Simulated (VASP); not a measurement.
Here is a VASP 6.6.1 calculation.

Contents of INCAR:

```
PREC     = Accurate       # precision mode
ENCUT    = 520            # plane-wave cutoff, eV
EDIFF    = 1E-8           # SCF threshold, eV
ISMEAR   = -1             # smearing method
SIGMA    = 0.05           # smearing width, eV
LREAL    = F              # projectors in reciprocal space
LASPH    = T              # aspherical terms in the spheres
NELM     = 120            # most SCF steps
ALGO     = Normal         # electronic algorithm
ISIF     = 2              # what is computed and relaxed
LWAVE    = F              # write WAVECAR
LCHARG   = F              # write CHGCAR
GGA      = CA             # functional
LEFG     = T            
NBANDS   = 14             # bands
GGA_COMPAT= F
```

KPOINTS

```
regular mesh
0
Gamma
  9 9 9
```

File POSCAR:

```
MgTl
1.0
    3.6350000000      0.0000000000      0.0000000000
    0.0000000000      3.6350000000      0.0000000000
    0.0000000000      0.0000000000      3.7077000000
Mg Tl
1 1
Direct
    0.0000000000      0.0000000000      0.0000000000
    0.5000000000      0.5000000000      0.5000000000
```

Potentials or basis: VASP PAW LDA potentials, release 64 (Mg, Tl_d).

Command:

```bash
$ cat potpaw_LDA.64/Mg/POTCAR potpaw_LDA.64/Tl_d/POTCAR > POTCAR
$ mpirun -np 1 vasp_std > vasp.out
```

Q: Predict the band gap on the k mesh.

A: Zero (an odd number of electrons rules out a gap without spin polarisation).

Q: What does it give for the pressure?

A: -3.3 GPa.

Electric field gradients, principal values (V/Å²):
```tsv
atom	least	middle	greatest (by size)
1 Mg	-0.207	-0.207	0.414
2 Tl	6.895	6.895	-13.790
```

Caveat: the cell differs from its parent crystal (zz strain of +2 %); the cell stands under tension; without QUAD_EFG the Cq values of the log hold for a quadrupole moment of 1 mb, not for the nuclei; spin-orbit coupling is left out, which moves the levels of the heavy elements.

Cost: the VASP run behind this (2 atoms in its input) took 26 s of wall time on one MPI rank of Intel Xeon (Emerald Rapids). The host was shared with other jobs, which can slow a run.
